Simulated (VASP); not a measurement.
# Mo (C2/m) in VASP: single point with PBEsol

Aim: the single point of Mo with PBEsol.

All numbers are computed with VASP 6.6.1; they aren't measurements. Logs are shortened: lines on timing, memory, paths and dates and some standing lists are left out, and cuts for length are marked.

## (1) The cell of the first run

The typed cell holds 1 atom: a = 2.780 Å, b = 2.780 Å, c = 2.695 Å, α = 69.85°, β = 69.85°, γ = 109.47°.

## (2) Single point, PBEsol

Input file INCAR:

```
PREC = Accurate
ENCUT = 500
EDIFF = 1E-6
ISMEAR = 0
SIGMA = 0.1
LREAL = F
LASPH = T
NELM = 120
ALGO = Normal
ISIF = 2
LWAVE = F
LCHARG = F
GGA = PS
NBANDS = 13
GGA_COMPAT = F
```

Input file KPOINTS:

```
Automatic mesh
0
Gamma
  13 13 16
```

Input file POSCAR:

```
Mo
1.0
    2.7801423635     -0.0000002755      0.0010408533
   -0.9267143809      2.6211432653      0.0010408533
    0.9275174243      1.3117077207      2.1643078683
Mo
1
Direct
    0.0000000000      0.0000000000      0.0000000000
```

Potentials or basis: VASP PAW PBE potentials, release 64 (Mo_sv).

Command:

```console
$ cat potpaw_PBE.64/Mo_sv/POTCAR > POTCAR
$ mpirun -np 1 vasp_std > vasp.out
```

OUTCAR:

```text
PREC = Accurate
   ENCUT = 500
   EDIFF = 1E-6
   ISMEAR = 0
   LREAL = F
   LASPH = T
   NELM = 120
   ISIF = 2
   GGA = PS

 ion  position               nearest neighbor table
   1  0.000  0.000  0.000-

  LATTYP: Found a base centered monoclinic cell.
 ALAT       =     3.2102321089
 B/A-ratio  =     1.4142135623
 C/A-ratio  =     0.8385853723
 COS(beta)  =    -0.5952042053

  Lattice vectors:

 A1 = (   2.7801423635,  -0.0000002755,   0.0010408533)
 A2 = (  -0.9267143809,   2.6211432653,   0.0010408533)
 A3 = (  -0.9259105583,  -1.3094352691,   2.1622261617)

Analysis of symmetry for initial positions (statically):
=====================================================================
 Subroutine PRICEL returns:
 Original cell was already a primitive cell.

 Routine SETGRP: Setting up the symmetry group for a
 base centered monoclinic supercell.

 Subroutine GETGRP returns: Found  4 space group operations
 (whereof  4 operations were pure point group operations)
 out of a pool of  4 trial point group operations.

The static configuration has the point symmetry C_2h.

Analysis of symmetry for dynamics (positions and initial velocities):
=====================================================================
 Subroutine PRICEL returns:
 Original cell was already a primitive cell.

 Routine SETGRP: Setting up the symmetry group for a
 base centered monoclinic supercell.

 Subroutine GETGRP returns: Found  4 space group operations
 (whereof  4 operations were pure point group operations)
 out of a pool of  4 trial point group operations.

The dynamic configuration has the point symmetry C_2h.

 Subroutine INISYM returns: Found  4 space group operations
 (whereof  4 operations are pure point group operations),
 and found     1 'primitive' translations

----------------------------------------------------------------------------------------

                                     Primitive cell

  volume of cell :      15.7640

  direct lattice vectors                    reciprocal lattice vectors
     2.780142363 -0.000000275  0.001040853     0.359780431  0.127293493 -0.231332374
    -0.926714381  2.621143265  0.001040853     0.000086646  0.381635408 -0.231332374
     0.927517424  1.311707721  2.164307868    -0.000173066 -0.000244753  0.462263979

  length of vectors
     2.780142558  2.780142558  2.695383881     0.446273749  0.446273749  0.462264076

  position of ions in fractional coordinates (direct lattice)
     0.000000000  0.000000000  0.000000000

  ion indices of the primitive-cell ions
   primitive index   ion index
                 1           1

----------------------------------------------------------------------------------------

 KPOINTS: Automatic mesh

Automatic generation of k-mesh.
 Grid dimensions read from file:
 generate k-points for:   13   13   16

 Generating k-lattice:

  Cartesian coordinates                     Fractional coordinates (reciprocal lattice)
     0.027675418  0.009791807 -0.017794798     0.076923077 -0.000000000  0.000000000
     0.000006665  0.029356570 -0.017794798    -0.000000000  0.076923077  0.000000000
    -0.000010817 -0.000015297  0.028891499     0.000000000  0.000000000  0.062500000

  Length of vectors
     0.034328750  0.034328750  0.028891505

  Shift w.r.t. Gamma in fractional coordinates (k-lattice)
     0.000000000  0.000000000  0.000000000

 Subroutine IBZKPT returns following result:
 ===========================================

 Found    735 irreducible k-points:

 Following reciprocal coordinates:
            Coordinates               Weight
  0.000000  0.000000  0.000000      1.000000
  0.076923 -0.000000  0.000000      4.000000
  0.153846 -0.000000  0.000000      4.000000
  0.230769 -0.000000  0.000000      4.000000
  0.307692 -0.000000  0.000000      4.000000
  0.384615 -0.000000  0.000000      4.000000
[... 16 lines left out ...]
  0.384615  0.153846  0.000000      4.000000
  0.461538  0.153846  0.000000      4.000000
 [... further k-points ...]
   k-points           NKPTS =    735   k-points in BZ     NKDIM =    735   number of bands    NBANDS=     13
   number of dos      NEDOS =    301   number of ions     NIONS =      1
   total plane-waves  NPLWV =   8000
   dimension x,y,z NGX =    20 NGY =   20 NGZ =   20
   dimension x,y,z NGXF=    40 NGYF=   40 NGZF=   40
   ions per type =               1
   NGX,Y,Z   is equivalent  to a cutoff of  11.96, 11.96, 12.34 a.u.
   NGXF,Y,Z  is equivalent  to a cutoff of  23.92, 23.92, 24.67 a.u.
 SYSTEM =  unknown system
   PREC   = accura    normal or accurate (medium, high low for compatibility)
   ISTART =      0    job   : 0-new  1-cont  2-samecut
   ICHARG =      2    charge: 1-file 2-atom 10-const
   ISPIN  =      1    spin polarized calculation?
   LNONCOLLINEAR =      F non collinear calculations
   LSORBIT =      F    spin-orbit coupling
   LASPH  =      T    aspherical Exc in radial PAW
   ENCUT  =  500.0 eV  36.75 Ry    6.06 a.u.   5.07  5.07  4.91*2*pi/ulx,y,z
   NELM   =    120;   NELMIN=  2; NELMDL= -5     # of ELM steps
   EDIFF  = 0.1E-05   stopping-criterion for ELM
   LREAL  =      F    real-space projection
   EDIFFG = 0.1E-04   stopping-criterion for IOM
   NSW    =      0    number of steps for IOM
   IBRION =     -1    ionic relax: 0-MD 1-quasi-New 2-CG
   NFREE  =      0    steps in history (QN), initial steepest desc. (CG)
   ISIF   =      2    stress and relaxation
   ISYM   =      2    0-nonsym 1-usesym 2-fastsym
   POTIM  = 0.5000    time-step for ionic-motion
   TEBEG  =    0.0;   TEEND  =   0.0 temperature during run
   PSTRESS=    0.0 pullay stress
   NELECT =      14.0000    total number of electrons
   NUPDOWN=      -1.0000    fix difference up-down
   EMIN   =  10.00;   EMAX   =-10.00  energy-range for DOS
   EFERMI =   0.00;   METHOD = LEGACY
   ISMEAR =     0;   SIGMA  =   0.10  broadening in eV -4-tet -1-fermi 0-gaus
   EFERMI_NEDOS =   21; number of points for ismear=-14 and -15
   IALGO  =     38    algorithm
   IMIX   =      4    mixing-type and parameters
     AMIX     =   0.40;   BMIX     =  1.00
     AMIX_MAG =   1.60;   BMIX_MAG =  1.00
  volume/ion in A,a.u.               =      15.76       106.38
  Fermi-wavevector in a.u.,A,eV,Ry     =   1.573602  2.973677 33.691068  2.476224
  Thomas-Fermi vector in A             =   2.674862
   LORBIT       =      0    0 simple, 1 ext, 2 COOP (PROOUT), +10 PAW based schemes
   GGA     = PS    functional components
   LHFCALC =     F    Hartree Fock is set to
   AEXX    =    0.0000 exact exchange contribution
   IVDW    =     0    specifies the selected vdW correction
   LEPSILON=     F    determine dielectric tensor
   LRPA    =     F    only Hartree local field effects (RPA)
 non-spin polarized calculation
 Gauss-broadening in eV      SIGMA  =   0.10
  energy-cutoff  :      500.00
  volume of cell :       15.76
 maximum number of plane-waves:       411
   NGX = 11   NGY = 11   NGZ =  9

 number of electron      14.0000003 magnetization

 Free energy of the ion-electron system (eV)
  ---------------------------------------------------
  ext. energy  EPLUGINS =         0.00000000
  ---------------------------------------------------
  free energy    TOTEN  =       -11.75751028 eV

  energy without entropy =      -11.75471139  energy(sigma->0) =      -11.75611084

 E-fermi :  12.3842     XC(G=0): -13.4792

 val. band max:       12.3749944924   @ k =  -0.2308   0.3077   0.1875
 cond. band min:      12.3889501423   @ k =  -0.0769   0.1538   0.3125
 fundamental gap:      0.0139556499
 Fermi energy:        12.3842310752

 k-point     1 :       0.0000    0.0000    0.0000
  band No.  band energies     occupation
      1     -48.8622      2.00000
      2     -22.2328      2.00000
      3     -22.1655      2.00000
      4     -22.0943      2.00000
      5       5.0752      2.00000
      6      10.5194      2.00000
      7      11.0990      2.00000
      8      11.2733      2.00000
      9      13.7990      0.00000
     10      14.2055      0.00000
     11      26.8394      0.00000
     12      26.8587      0.00000
     13      27.7360      0.00000

 k-point     2 :       0.0769   -0.0000    0.0000
  band No.  band energies     occupation
      1     -48.8476      2.00000
      2     -22.2757      2.00000
      3     -22.2079      2.00000
      4     -22.1198      2.00000
      5       5.3321      2.00000
      6      10.5421      2.00000
      7      11.0651      2.00000
      8      11.3685      2.00000
      9      13.6376      0.00000
     10      14.1517      0.00000
     11      27.0730      0.00000
     12      27.3731      0.00000
     13      28.1048      0.00000

 k-point     3 :       0.1538   -0.0000    0.0000
  band No.  band energies     occupation
      1     -48.8071      2.00000
      2     -22.4833      2.00000
      3     -22.2816      2.00000
      4     -22.1409      2.00000
      5       6.0261      2.00000
      6      10.4065      2.00000
      7      10.8320      2.00000
      8      11.9739      2.00000
      9      13.3470      0.00000
     10      14.1093      0.00000
     11      27.4736      0.00000
     12      28.5002      0.00000
     13      29.0821      0.00000
[... 305 lines left out ...]
 k-point    23 :       0.3846    0.1538    0.0000
  band No.  band energies     occupation
      1     -48.5943      2.00000
      2     -23.4657      2.00000
      3     -22.7108      2.00000
      4     -22.2140      2.00000
      5       7.7206      2.00000
      6       9.1613      2.00000
      7      11.8502      2.00000
      8      13.8492      0.00000
      9      14.9641      0.00000
     10      18.6126      0.00000
     11      23.3669      0.00000
     12      25.0658      0.00000
     13      28.9472      0.00000

 k-point    24 :       0.4615    0.1538    0.0000
  band No.  band energies     occupation
      1     -48.5982      2.00000
      2     -23.4319      2.00000
      3     -22.7248      2.00000
      4     -22.2200      2.00000
      5       7.7115      2.00000
      6       9.1602      2.00000
      7      11.8879      2.00000
      8      13.8322      0.00000
      9      15.1103      0.00000
     10      18.4105      0.00000
     11      23.2920      0.00000
     12      25.0496      0.00000
     13      29.0108      0.00000

 [... further k-points ...]

------------------------ aborting loop because EDIFF is reached ----------------------------------------

  FORCE on cell =-STRESS in cart. coord.  units (eV):
  Direction    XX          YY          ZZ          XY          YZ          ZX
  --------------------------------------------------------------------------------------
  -------------------------------------------------------------------------------------
  Total       -0.9702211     -1.0519861      0.0448157     -0.1156332      0.0012993      0.0009187
  in kB      -98.6083264   -106.9185044      4.5548413    -11.7523663      0.1320495      0.0933732
  external PRESSURE =     -66.9906632 kB  Pullay stress =       0.0000000 kB

 VOLUME and BASIS-vectors are now :
 -----------------------------------------------------------------------------
  energy-cutoff  :      500.00
  volume of cell :       15.76
      direct lattice vectors                 reciprocal lattice vectors
     2.780142363 -0.000000275  0.001040853     0.359780431  0.127293493 -0.231332374
    -0.926714381  2.621143265  0.001040853     0.000086646  0.381635408 -0.231332374
     0.927517424  1.311707721  2.164307868    -0.000173066 -0.000244753  0.462263979

 POSITION                                       TOTAL-FORCE (eV/Angst)
 -----------------------------------------------------------------------------------
      0.00000      0.00000      0.00000         0.000000      0.000000      0.000000
 -----------------------------------------------------------------------------------
    total drift:                               -0.000000      0.000000      0.000000

  FREE ENERGIE OF THE ION-ELECTRON SYSTEM (eV)
  ---------------------------------------------------
  free  energy   TOTEN  =       -11.7575102833 eV

  energy  without entropy=      -11.7547113914  energy(sigma->0) =      -11.75611084
```

It took 100 s on 1 thread of Intel Xeon (Emerald Rapids), shared host; peak memory 0.23 GiB.

What came out:

```yaml
Free_energy: -11.7575 eV
Pressure: -6.7 GPa
Band_gap_on_the_k_mesh: zero (bands 7 and 8 overlap by 4.48 eV)
```

Stress tensor (GPa, compression positive):
```
 -9.86  -1.18   0.01
 -1.18 -10.69   0.01
  0.01   0.01   0.46
```

Caveat: the stress differs along the axes, from -11 to 0 GPa; the PAW data sets were made with another functional, which shifts forces and pressure a little.
